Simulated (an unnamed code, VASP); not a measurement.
## One calculation of TaN, two programs

File INCAR:

```
ALGO = Normal
EDIFF = 1E-7
EDIFFG = -0.002
ENCUT = 600
GGA = PS
GGA_COMPAT = F
IBRION = 2
ISIF = 3
ISMEAR = -1
LASPH = T
LCHARG = F
LREAL = F
LWAVE = F
NELM = 120
NELMIN = 4
NSW = 100
PREC = Accurate
SIGMA = 0.05
```

File KPOINTS:

```
k-points
0
Gamma
  14 14 12
```

Contents of POSCAR:

```
TaN
1.0
    2.9380000000      0.0000000000      0.0000000000
   -1.4690000000      2.5443826363      0.0000000000
    0.0000000000      0.0000000000      2.8830000000
Ta N
1 1
Direct
    0.0000000000      0.0000000000      0.5000000000
    0.6666666667      0.3333333333      0.0000000000
```

Input for the unnamed code:

```yaml
crystal:
  lattice:
    - [2.93799999999, 0.0, 0.0]
    - [-1.469, 2.54438263631, 0.0]
    - [0.0, 0.0, 2.883]
  atoms:
    - { symbol: Ta, position: [0.0, 0.0, 0.5] }
    - { symbol: "N", position: [0.666666666667, 0.333333333333, 0.0] }
kpoints:
  mp_grid: { grid: [14, 14, 12] }
scf:
  occupations: { method: fermi_dirac, width: 0.05 }
hamiltonian:
  xc: pbesol
  pseudopotentials: { kind: paw }
relax:
  f_tol: 0.002
  max_steps: 80
  cell: {}
output:
  forces: true
  stress: true
```

Alike in both runs: task relaxation of cell and atoms; functional PBEsol; k mesh 14 × 14 × 12; occupations fermi-dirac, width 0.05 eV; no spin polarisation.

|  | VASP | unnamed code |
| --- | --- | --- |
| version | VASP 6.6.1 | unnamed code |
| potentials or method | VASP PAW PBE potentials, release 64 (Ta_pv, N) | PAW with the unnamed code's default frozen-core files, scalar-relativistic |
| plane-wave cutoff (eV) | 600 | 420 |
| valence electrons in the cell | 16 | 18 |

```tsv
	VASP	unnamed code	unnamed code less VASP
relaxed volume (Å³/atom)	10.65	10.63	-0.021
relaxed length of the cell vector where the two differ most in proportion (Å)	2.873	2.871	-0.0023
```

VASP's potentials were made for PBE, not for PBEsol. VASP's potentials hold 16 valence electrons a cell and the unnamed code's 18, so a difference there can come from the potentials and not from the codes.

Neither program's run includes spin-orbit coupling.

How long it took:

- unnamed code: 19 s of wall time on 1 thread of an Intel Xeon Platinum 8488C (Sapphire Rapids), started by `dft run input.yaml --threads 1 --pin off --max-ram 3072MiB --backend cpu --events-out ev --progress --plain --runs-dir out`.

Each time is that of a single run on a shared host, so it is rough. The unnamed code's time covers its whole relaxation, of 7 steps. The unnamed code was a development build. These times show the scale of the cost.
